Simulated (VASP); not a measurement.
# SiC (P6_3mc) in VASP: a series of runs

Aim: see how the results for SiC move with the level of theory and the settings. Levels: PBE exchange alone, SVWN5. Tasks: relaxation of cell and atoms, single point.

Program: VASP 6.6.1. These are calculated values, not measurements. Logs are shortened: lines on timing, memory, paths and dates and some standing lists are left out, and cuts for length are marked.

## 1. The cell of the first run

Symmetry: P6_3mc, No. 186, hexagonal system. The conventional cell has a = 3.076 Å, b = 3.076 Å, c = 10.071 Å, α = 90.00°, β = 90.00°, γ = 120.00°. Within 2.5 Å of Si (site symmetry 3m) lie 4 C at 1.88 to 1.89 Å. Within 2.5 Å of Si (site symmetry 3m) lie 4 C at 1.88 to 1.89 Å. C (site symmetry 3m) has 4 Si at 1.88 to 1.89 Å within 2.5 Å. C (site symmetry 3m) has 4 Si at 1.88 to 1.89 Å within 2.5 Å.

## 2. Relaxation of cell and atoms, PBE exchange alone

INCAR

```
SYSTEM = SiC
PREC = Accurate ; ENCUT = 600
EDIFF = 1E-6 ; ISMEAR = -1
SIGMA = 0.05 ; LREAL = .False.
LASPH = .True. ; NELM = 80
ALGO = Normal ; ISIF = 3
LWAVE = .False. ; LCHARG = .False.
GGA = PE ; ALDAC = 0.0
AGGAC = 0.0 ; IBRION = 2
NSW = 60 ; EDIFFG = -0.01
```

KPOINTS

```
regular mesh
0
Gamma
  10 10 3
  0 0 0
```

POSCAR

```
SiC
1.0
    3.0756941497      0.0000000000      0.0000000000
   -1.5378470748      2.6636292679      0.0000000000
    0.0000000000      0.0000000000     10.0706464800
Si C
4 4
Direct
    0.0000000000      0.0000000000      0.1878943800
    0.0000000000      0.0000000000      0.6878943800
    0.3333333333      0.6666666667      0.4378419800
    0.6666666667      0.3333333333      0.9378419800
    0.0000000000      0.0000000000      0.0004600500
    0.0000000000      0.0000000000      0.5004600500
    0.3333333333      0.6666666667      0.2498025900
    0.6666666667      0.3333333333      0.7498025900
```

Potentials or basis: VASP PAW PBE potentials, release 64 (Si, C).

Launch:

```bash
$ cat potpaw_PBE.64/Si/POTCAR potpaw_PBE.64/C/POTCAR > POTCAR
$ mpirun -np 1 vasp_std > vasp.out
```

OUTCAR:

```text
SYSTEM = SiC
   PREC = Accurate
   ENCUT = 600
   EDIFF = 1E-6
   ISMEAR = -1
   LREAL = .False.
   LASPH = .True.
   NELM = 80
   ISIF = 3
   GGA = PE
   IBRION = 2
   NSW = 60
   EDIFFG = -0.01

 ion  position               nearest neighbor table
   1  0.000  0.000  0.188-   7 1.88   7 1.88   7 1.88   5 1.89   3 3.08   3 3.08   3 3.08   4 3.08
                             4 3.08   4 3.08
   2  0.000  0.000  0.688-   8 1.88   8 1.88   8 1.88   6 1.89   4 3.08   4 3.08   4 3.08   3 3.08
                             3 3.08   3 3.08
   3  0.333  0.667  0.438-   6 1.88   6 1.88   6 1.88   7 1.89   1 3.08   1 3.08   1 3.08   2 3.08
                             2 3.08   2 3.08
   4  0.667  0.333  0.938-   5 1.88   5 1.88   5 1.88   8 1.89   2 3.08   2 3.08   2 3.08   1 3.08
                             1 3.08   1 3.08
   5  0.000  0.000  0.000-   4 1.88   4 1.88   4 1.88   1 1.89
   6  0.000  0.000  0.500-   3 1.88   3 1.88   3 1.88   2 1.89
   7  0.333  0.667  0.250-   1 1.88   1 1.88   1 1.88   3 1.89
   8  0.667  0.333  0.750-   2 1.88   2 1.88   2 1.88   4 1.89

  LATTYP: Found a hexagonal cell.
 ALAT       =     3.0756941497
 C/A-ratio  =     3.2742678530

  Lattice vectors:

 A1 = (   3.0756941497,   0.0000000000,   0.0000000000)
 A2 = (  -1.5378470748,   2.6636292679,   0.0000000000)
 A3 = (   0.0000000000,   0.0000000000,  10.0706464800)

Analysis of symmetry for initial positions (statically):
=====================================================================
 Subroutine PRICEL returns:
 Original cell was already a primitive cell.

 Routine SETGRP: Setting up the symmetry group for a
 hexagonal supercell.

 Subroutine GETGRP returns: Found 12 space group operations
 (whereof  6 operations were pure point group operations)
 out of a pool of 24 trial point group operations.

The static configuration has the point symmetry C_3v.
 The point group associated with its full space group is C_6v.

Analysis of symmetry for dynamics (positions and initial velocities):
=====================================================================
 Subroutine PRICEL returns:
 Original cell was already a primitive cell.

 Routine SETGRP: Setting up the symmetry group for a
 hexagonal supercell.

 Subroutine GETGRP returns: Found 12 space group operations
 (whereof  6 operations were pure point group operations)
 out of a pool of 24 trial point group operations.

The dynamic configuration has the point symmetry C_3v.
 The point group associated with its full space group is C_6v.

 Subroutine INISYM returns: Found 12 space group operations
 (whereof  6 operations are pure point group operations),
 and found     1 'primitive' translations

----------------------------------------------------------------------------------------

                                     Primitive cell

  volume of cell :      82.5039

  direct lattice vectors                    reciprocal lattice vectors
     3.075694150  0.000000000  0.000000000     0.325129857  0.187713811  0.000000000
    -1.537847075  2.663629268  0.000000000     0.000000000  0.375427621  0.000000000
     0.000000000  0.000000000 10.070646480     0.000000000  0.000000000  0.099298491

  length of vectors
     3.075694150  3.075694150 10.070646480     0.375427621  0.375427621  0.099298491

  position of ions in fractional coordinates (direct lattice)
     0.000000000  0.000000000  0.187894380
     0.000000000  0.000000000  0.687894380
     0.333333333  0.666666667  0.437841980
     0.666666667  0.333333333  0.937841980
     0.000000000  0.000000000  0.000460050
     0.000000000  0.000000000  0.500460050
     0.333333333  0.666666667  0.249802590
     0.666666667  0.333333333  0.749802590

  ion indices of the primitive-cell ions
   primitive index   ion index
                 1           1
                 2           2
                 3           3
                 4           4
                 5           5
                 6           6
                 7           7
                 8           8

----------------------------------------------------------------------------------------

 KPOINTS: regular mesh

Automatic generation of k-mesh.
 Grid dimensions read from file:
 generate k-points for:   10   10    3

 Generating k-lattice:

  Cartesian coordinates                     Fractional coordinates (reciprocal lattice)
     0.032512986  0.018771381  0.000000000     0.100000000  0.000000000  0.000000000
     0.000000000  0.037542762  0.000000000     0.000000000  0.100000000  0.000000000
     0.000000000  0.000000000  0.033099497     0.000000000  0.000000000  0.333333333

  Length of vectors
     0.037542762  0.037542762  0.033099497

  Shift w.r.t. Gamma in fractional coordinates (k-lattice)
     0.000000000  0.000000000  0.000000000

 Subroutine IBZKPT returns following result:
 ===========================================

 Found     28 irreducible k-points:

 Following reciprocal coordinates:
[... 26 lines left out ...]
   LASPH  =      T    aspherical Exc in radial PAW
   ENCUT  =  600.0 eV  44.10 Ry    6.64 a.u.   6.14  6.14 20.11*2*pi/ulx,y,z
   NELM   =     80;   NELMIN=  2; NELMDL= -5     # of ELM steps
   EDIFF  = 0.1E-05   stopping-criterion for ELM
   LREAL  =      F    real-space projection
   EDIFFG = -.1E-01   stopping-criterion for IOM
   NSW    =     60    number of steps for IOM
   IBRION =      2    ionic relax: 0-MD 1-quasi-New 2-CG
   NFREE  =      1    steps in history (QN), initial steepest desc. (CG)
   ISIF   =      3    stress and relaxation
   ISYM   =      2    0-nonsym 1-usesym 2-fastsym
   POTIM  = 0.5000    time-step for ionic-motion
   TEBEG  =    0.0;   TEEND  =   0.0 temperature during run
   PSTRESS=    0.0 pullay stress
   NELECT =      32.0000    total number of electrons
   NUPDOWN=      -1.0000    fix difference up-down
   EMIN   =  10.00;   EMAX   =-10.00  energy-range for DOS
   EFERMI =   0.00;   METHOD = LEGACY
   ISMEAR =    -1;   SIGMA  =   0.05  broadening in eV -4-tet -1-fermi 0-gaus
   EFERMI_NEDOS =   21; number of points for ismear=-14 and -15
   IALGO  =     38    algorithm
   IMIX   =      4    mixing-type and parameters
     AMIX     =   0.40;   BMIX     =  1.00
     AMIX_MAG =   1.60;   BMIX_MAG =  1.00
  volume/ion in A,a.u.               =      10.31        69.60
  Fermi-wavevector in a.u.,A,eV,Ry     =   1.193897  2.256138 19.393597  1.425389
  Thomas-Fermi vector in A             =   2.329900
   LORBIT       =      0    0 simple, 1 ext, 2 COOP (PROOUT), +10 PAW based schemes
   GGA     = PE    functional components
   LHFCALC =     F    Hartree Fock is set to
   AEXX    =    0.0000 exact exchange contribution
   IVDW    =     0    specifies the selected vdW correction
   LEPSILON=     F    determine dielectric tensor
   LRPA    =     F    only Hartree local field effects (RPA)
 conjugate gradient relaxation of ions
 non-spin polarized calculation
  energy-cutoff  :      600.00
  volume of cell :       82.50
 maximum number of plane-waves:      2776
 NGX is ok and might be reduce to    28

--------------------------------------- Ionic step        1  -------------------------------------------

 number of electron      32.0000001 magnetization

 Free energy of the ion-electron system (eV)
  ---------------------------------------------------
  ext. energy  EPLUGINS =         0.00000000
  ---------------------------------------------------
  free energy    TOTEN  =       -46.44063211 eV

  energy without entropy =      -46.44063211  energy(sigma->0) =      -46.44063211

 E-fermi :  10.7315     XC(G=0):  -9.5637

 val. band max:        9.7426654178   @ k =   0.0000   0.0000   0.0000
 cond. band min:      12.2821885675   @ k =   0.5000   0.0000   0.0000
 fundamental gap:      2.5395231497
 Fermi energy:        10.7315286927

 k-point     1 :       0.0000    0.0000    0.0000
  band No.  band energies     occupation
      1      -5.6410      2.00000
      2      -4.4719      2.00000
      3      -4.4360      2.00000
      4      -2.1238      2.00000
      5       1.2718      2.00000
      6       5.4386      2.00000
[... 550 lines left out ...]
      5       1.7186      2.00000
      6       2.0545      2.00000
[... 13 lines left out ...]
     20      14.8906      0.00000
     21      15.9993      0.00000

 [... further k-points ...]
[... 5 lines left out ...]
  --------------------------------------------------------------------------------------
  -------------------------------------------------------------------------------------
  Total       10.6462480     10.6462480     10.6826938      0.0000000      0.0000000     -0.0000000
  in kB      206.7439859    206.7439859    207.4517425      0.0000000      0.0000000     -0.0000000
  external PRESSURE =     206.9799048 kB  Pullay stress =       0.0000000 kB
[... 237 lines left out ...]
  energy  without entropy=      -46.9615289646  energy(sigma->0) =      -46.96152896

--------------------------------------- Ionic step        7  -------------------------------------------

 number of electron      31.9999997 magnetization

 Free energy of the ion-electron system (eV)
  ---------------------------------------------------
  ext. energy  EPLUGINS =         0.00000000
  ---------------------------------------------------
  free energy    TOTEN  =       -46.96157419 eV

  energy without entropy =      -46.96157419  energy(sigma->0) =      -46.96157419

 E-fermi :   9.6486     XC(G=0):  -9.1508

 val. band max:        8.6131066443   @ k =   0.0000   0.0000   0.0000
 cond. band min:      11.0977240334   @ k =   0.5000   0.0000   0.0000
 fundamental gap:      2.4846173891
 Fermi energy:         9.6486075093

 k-point     1 :       0.0000    0.0000    0.0000
  band No.  band energies     occupation
      1      -5.9997      2.00000
      2      -4.9286      2.00000
      3      -4.8936      2.00000
      4      -2.8444      2.00000
      5       0.6716      2.00000
      6       4.4701      2.00000
[... 550 lines left out ...]
      5       0.9979      2.00000
      6       1.2590      2.00000
[... 13 lines left out ...]
     20      13.4087      0.00000
     21      14.2747      0.00000

 [... further k-points ...]
[... 5 lines left out ...]
  --------------------------------------------------------------------------------------
  -------------------------------------------------------------------------------------
  Total       -0.0502609     -0.0502609     -0.0451395     -0.0000000     -0.0000000     -0.0000000
  in kB       -0.8816061     -0.8816061     -0.7917738     -0.0000000     -0.0000000     -0.0000000
  external PRESSURE =      -0.8516620 kB  Pullay stress =       0.0000000 kB
[... 23 lines left out ...]
  FREE ENERGIE OF THE ION-ELECTRON SYSTEM (eV)
  ---------------------------------------------------
  free  energy   TOTEN  =       -46.9615741852 eV

  energy  without entropy=      -46.9615741852  energy(sigma->0) =      -46.96157419

 reached required accuracy - stopping structural energy minimisation
```

It took 5.6 min on 1 thread of Intel Xeon Platinum 8488C (Sapphire Rapids), shared host; peak memory 0.26 GiB.

What came out:

```
Free energy                           : -46.9616 eV
Relaxed volume                        : 11.42 Å³/atom
Relaxed cell                          : a = 3.181 Å, b = 3.181 Å, c = 10.423 Å, α = 90.00°, β = 90.00°, γ = 120.00°
Space group after relaxing (to 0.1 Å) : P6_3mc (No. 186)
Energy gained by relaxing             : 65.1 meV/atom
Ionic steps                           : 7
Pressure after relaxing               : -0.1 GPa
Band gap on the k mesh                : 2.48 eV (least direct gap 3.57 eV)
```

The path:
```
step  energy change (eV)  largest force (eV/Å)  pressure (GPa)  volume (Å³)
   1              0.0000                0.0186           20.70        82.50
   2             -0.1943                0.0453          -11.89        99.46
   3             -0.5208                0.0271           -0.15        91.37
   4             -0.5208                0.0266            0.19        91.19
   5             -0.5209                0.0134            0.19        91.19
   6             -0.5209                0.0062            0.19        91.19
   7             -0.5209                0.0009           -0.09        91.34
```

Final structure:
```
Si C
1.0
     3.18099    0.00000    0.00000
    -1.59050    2.75482    0.00000
     0.00000    0.00000   10.42341
Si C
4 4
Direct
  0.00000 0.00000 0.18779
  0.00000 0.00000 0.68779
  0.33333 0.66667 0.43791
  0.66667 0.33333 0.93791
  0.00000 0.00000 0.00051
  0.00000 0.00000 0.50051
  0.33333 0.66667 0.24978
  0.66667 0.33333 0.74978
```

Levels at points of the mesh, in eV from the valence-band top:
| k point | band 12 | band 13 | band 14 | band 15 | band 16 | band 17 | band 18 | band 19 | band 20 | band 21 |
| --- | --- | --- | --- | --- | --- | --- | --- | --- | --- | --- |
| (0.00, 0.00, 0.00) | -0.57 | -0.57 | -0.05 | 0.00 | 0.00 | 4.43 | 5.00 | 5.33 | 5.58 | 6.47 |
| (0.50, 0.00, 0.00) | -2.22 | -2.19 | -2.09 | -1.48 | -1.09 | 2.48 | 2.55 | 4.17 | 4.33 | 5.08 |

A k mesh can miss the band edges.

## 3. Single point, SVWN5

INCAR

```
PREC = Accurate
ENCUT = 1300
EDIFF = 1E-6
ISMEAR = -1
SIGMA = 0.05
LREAL = False
LASPH = True
NELM = 120
ALGO = Normal
ISIF = 2
LWAVE = False
LCHARG = False
GGA = VW
NBANDS = 26
GGA_COMPAT = False
```

KPOINTS

```
regular mesh
0
Gamma
  10 10 3
```

POSCAR is that of step 2.

Potentials or basis: VASP PAW PBE potentials, release 64 (Si, C_h).

Launch:

```bash
$ cat potpaw_PBE.64/Si/POTCAR potpaw_PBE.64/C_h/POTCAR > POTCAR
$ mpirun -np 1 vasp_std > vasp.out
```

It took 95 s on 1 thread of Intel Xeon 6975P-C (Granite Rapids), shared host; peak memory 0.41 GiB.

It converged, with:

| Quantity | Value |
| --- | --- |
| Free energy | -66.4274 eV |
| Pressure | -2.8 GPa |
| Largest force | 0.005 eV/Å |
| Band gap on the k mesh | 2.18 eV (least direct gap 3.31 eV) |

Forces on the atoms (eV/Å):
```
Si   0.000  0.000 -0.005
Si   0.000  0.000 -0.005
Si   0.000  0.000  0.004
Si   0.000  0.000  0.004
C    0.000  0.000 -0.001
C    0.000  0.000 -0.001
C    0.000  0.000  0.002
C    0.000  0.000  0.002
```

Levels at points of the mesh, in eV from the valence-band top:
| k point | band 12 | band 13 | band 14 | band 15 | band 16 | band 17 | band 18 | band 19 | band 20 | band 21 |
| --- | --- | --- | --- | --- | --- | --- | --- | --- | --- | --- |
| (0.00, 0.00, 0.00) | -0.59 | -0.59 | -0.05 | 0.00 | 0.00 | 5.08 | 5.64 | 6.28 | 6.35 | 6.88 |
| (0.50, 0.00, 0.00) | -2.41 | -2.38 | -2.24 | -1.60 | -1.13 | 2.18 | 2.29 | 4.14 | 4.68 | 5.20 |

Caveat: the PAW data sets were made with another functional, which shifts forces and pressure a little. A k mesh can miss the band edges.

## 4. Single point, SVWN5

This run uses another cell than the first one, of 9.90 Å³/atom.

INCAR

```
ALGO = Normal
EDIFF = 1E-6
ENCUT = 1300
GGA = VW
GGA_COMPAT = F
ISIF = 2
ISMEAR = -1
LASPH = T
LCHARG = F
LREAL = F
LWAVE = F
NBANDS = 26
NELM = 120
PREC = Accurate
SIGMA = 0.05
```

KPOINTS

```
k-points
0
Gamma
  10 10 3
```

POSCAR, as its differences from that of step 3:

```diff
@@ -2,5 +2,5 @@
 1.0
-    3.0756941497      0.0000000000      0.0000000000
-   -1.5378470748      2.6636292679      0.0000000000
-    0.0000000000      0.0000000000     10.0706464800
+    3.0341256196      0.0000000000      0.0000000000
+   -1.5170628097      2.6276298648      0.0000000000
+    0.0000000000      0.0000000000      9.9345399781
 Si C
```

Launch:

```bash
$ cat potpaw_PBE.64/Si/POTCAR potpaw_PBE.64/C_h/POTCAR > POTCAR
$ mpirun -np 1 vasp_std > vasp.out
```

It took 99 s on 1 thread of Intel Xeon 6975P-C (Granite Rapids), shared host; peak memory 0.41 GiB.

It converged, with:

- Free energy: -66.3870 eV
- Pressure: 6.9 GPa
- Largest force: 0.010 eV/Å
- Band gap on the k mesh: 2.19 eV (least direct gap 3.33 eV)

Forces on the atoms (eV/Å):
```
Si   0.000  0.000  0.001
Si   0.000  0.000  0.001
Si   0.000  0.000 -0.010
Si   0.000  0.000 -0.010
C    0.000  0.000  0.000
C    0.000  0.000  0.000
C    0.000  0.000  0.010
C    0.000  0.000  0.010
```

Stress tensor (GPa, compression positive):
```
6.94 0.00 0.00
0.00 6.94 0.00
0.00 0.00 6.75
```

Levels at points of the mesh, in eV from the valence-band top:
| k point | band 14 | band 15 | band 16 | band 17 | band 18 | band 19 |
| --- | --- | --- | --- | --- | --- | --- |
| (0.00, 0.00, 0.00) | -0.06 | 0.00 | 0.00 | 5.44 | 6.00 | 6.64 |
| (0.50, 0.00, 0.00) | -2.28 | -1.63 | -1.15 | 2.19 | 2.33 | 4.26 |

Caveat: the cell stands under pressure; the PAW data sets were made with another functional, which shifts forces and pressure a little. A k mesh can miss the band edges.

## 5. Single point, SVWN5

INCAR

```
SYSTEM = SiC
ALGO = Normal
EDIFF = 1E-6
ENCUT = 1300
GGA = VW
GGA_COMPAT = .FALSE.
ISIF = 2
ISMEAR = -1
LASPH = .TRUE.
LCHARG = .TRUE.
LELF = .TRUE.
LREAL = .FALSE.
LVHAR = .TRUE.
LWAVE = .FALSE.
NBANDS = 26
NELM = 120
PREC = Accurate
SIGMA = 0.05
```

KPOINTS

```
k-points
0
G
  10 10 3
  0 0 0
```

POSCAR, as its differences from that of step 4:

```diff
@@ -2,5 +2,5 @@
 1.0
-    3.0341256196      0.0000000000      0.0000000000
-   -1.5170628097      2.6276298648      0.0000000000
-    0.0000000000      0.0000000000      9.9345399781
+    3.0756941497      0.0000000000      0.0000000000
+   -1.5378470748      2.6636292679      0.0000000000
+    0.0000000000      0.0000000000     10.0706464800
 Si C
```

Launch:

```bash
$ cat potpaw_PBE.64/Si/POTCAR potpaw_PBE.64/C_h/POTCAR > POTCAR
$ mpirun -np 1 vasp_std > vasp.out
```

Wall time 3.2 min (1 thread of Intel Xeon Platinum 8259CL at 2.50GHz (Skylake/Cascade Lake), shared host); peak memory 0.41 GiB.

It converged, with:

```yaml
Free_energy: -66.4274 eV
Pressure: -2.8 GPa
Largest_force: 0.005 eV/Å
Band_gap_on_the_k_mesh: 2.18 eV (least direct gap 3.31 eV)
```

Forces in eV/Å, atoms in the order of the input:
```
Si   0.000  0.000 -0.005
Si   0.000  0.000 -0.005
Si   0.000  0.000  0.004
Si   0.000  0.000  0.004
C    0.000  0.000 -0.001
C    0.000  0.000 -0.001
C    0.000  0.000  0.002
C    0.000  0.000  0.002
```

Levels at points of the mesh, in eV from the valence-band top:
| k point | band 12 | band 13 | band 14 | band 15 | band 16 | band 17 | band 18 | band 19 | band 20 | band 21 |
| --- | --- | --- | --- | --- | --- | --- | --- | --- | --- | --- |
| (0.00, 0.00, 0.00) | -0.59 | -0.59 | -0.05 | 0.00 | 0.00 | 5.08 | 5.64 | 6.28 | 6.35 | 6.88 |
| (0.50, 0.00, 0.00) | -2.41 | -2.38 | -2.24 | -1.60 | -1.13 | 2.18 | 2.29 | 4.14 | 4.68 | 5.20 |

Caveat: the PAW data sets were made with another functional, which shifts forces and pressure a little. A k mesh can miss the band edges.

## 6. Summary

| task | level | potentials or basis | cell | cutoff (eV) | gap on the mesh (eV) | pressure (GPa) | largest force (eV/Å) |
| --- | --- | --- | --- | --- | --- | --- | --- |
| relaxation of cell and atoms | PBE exchange alone | VASP PAW PBE potentials, release 64 (Si, C) | relaxed from a = 3.076, b = 3.076, c = 10.071 Å, angles 90.0, 90.0, 120.0°, 8 atoms | 600 | 2.48 | -0.1 | - |
| single point | SVWN5 | VASP PAW PBE potentials, release 64 (Si, C_h) | a = 3.076, b = 3.076, c = 10.071 Å, angles 90.0, 90.0, 120.0°, 8 atoms | 1300 | 2.18 | -2.8 | 0.01 |
| single point | SVWN5 | VASP PAW PBE potentials, release 64 (Si, C_h) | a = 3.034, b = 3.034, c = 9.935 Å, angles 90.0, 90.0, 120.0°, 8 atoms | 1300 | 2.19 | 6.9 | 0.01 |

Alike in all rows: no spin polarisation; k mesh 10 × 10 × 3; smearing fermi-dirac 0.05 eV.

Caveats: the PAW data sets were made with another functional, which shifts forces and pressure a little (at least some runs); the cell stands under pressure (at least some runs).

Absolute energies hang on the potentials; compare differences alone.
